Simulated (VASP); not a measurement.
Runs of VASP 6.6.1 on W. The structure is that of space group Fm-3m (No. 225), or close to it. The cells are those of the table. 

```tsv
task	cell	k mesh for the DOS	occupations for the DOS	gap on the mesh (eV)	pressure (GPa)
single point	a = 2.883 Å, angles 60.0°, 1 atom	-	-	none	-7.5
single point	a = 2.910 Å, angles 60.0°, 1 atom	-	-	none	(a)
single point	a = 2.825 Å, angles 60.0°, 1 atom	-	-	none	9.7
single point	a = 2.797 Å, angles 60.0°, 1 atom	-	-	none	20.4
```

Alike in all rows: level PBE; potentials or basis VASP PAW PBE potentials, release 64 (W_sv); no spin polarisation; k mesh 16 × 16 × 16; cutoff (eV) 520; smearing fermi-dirac 0.05 eV.

Problem. Estimate the missing entries.

Solution. (a) -14.3.

Caveats: spin-orbit coupling is left out, which moves the levels of the heavy elements.

A k mesh can miss the band edges, and the runs leave out spin-orbit coupling on W.

A gap of «none» marks levels without a gap at the run's occupations.

Timing: 4 timed runs behind this (PBE single point) needed 29 to 34 s of wall time each, on one MPI rank of Intel Xeon 8259CL. Launch command: `mpirun -np 1 vasp_std > vasp.out`. The hosts were shared with other jobs.
